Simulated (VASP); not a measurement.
# Sc2NF2: single point with PBE+D3(BJ)

Sc2NF2, a slab with vacuum:

```
CELL_PARAMETERS angstrom
3.04764 0.00000 0.00000
-1.52382 2.63933 0.00000
0.00000 0.00000 34.00000
ATOMIC_POSITIONS crystal
Sc 0.33333 0.66667 0.53774
Sc 0.66667 0.33333 0.46226
N 0.00000 0.00000 0.50000
F 0.00000 0.00000 0.57598
F 0.00000 0.00000 0.42402
```

This cell differs from its parent crystal: biaxial strain -0.020, then relaxed in part.

```
Program             : VASP 6.6.1
Task                : single point
Functional          : PBE
Dispersion          : D3(BJ)
Potentials or basis : VASP PAW PBE potentials, release 64 (Sc_sv, N, F)
Cutoff              : 520 eV
k mesh              : 15 × 15 × 1
Occupations         : gaussian, width 0.1 eV
Spin                : no spin polarisation
```

```
Largest force              : 0.059 eV/Å
Band gap on the k mesh     : zero (an odd number of electrons rules out a gap without spin polarisation)
Dispersion energy per atom : -0.195 eV
```

Forces in eV/Å, atoms in the order of the input:
```
Sc   0.000  0.000  0.019
Sc   0.000  0.000 -0.019
N    0.000  0.000  0.000
F    0.000  0.000  0.059
F    0.000  0.000 -0.059
```

Levels at points of the mesh, in eV from the Fermi level:
```csv
k point,band 17,band 18,band 19,band 20,band 21,band 22,band 23,band 24
"(0.00, 0.00, 0.00)",-5.92,-3.61,-3.00,-3.00,1.11,1.97,1.97,2.82
```

Run time: 3.9 min on 1 thread of AMD EPYC 9R45 96-Core Processor (Zen 5), on a shared host, peak memory 0.47 GiB.

Caveat: the cell differs from its parent crystal (biaxial strain -0.020, then relaxed in part); an odd number of electrons without spin polarisation forces a metal; a magnetic or distorted state may lie lower.
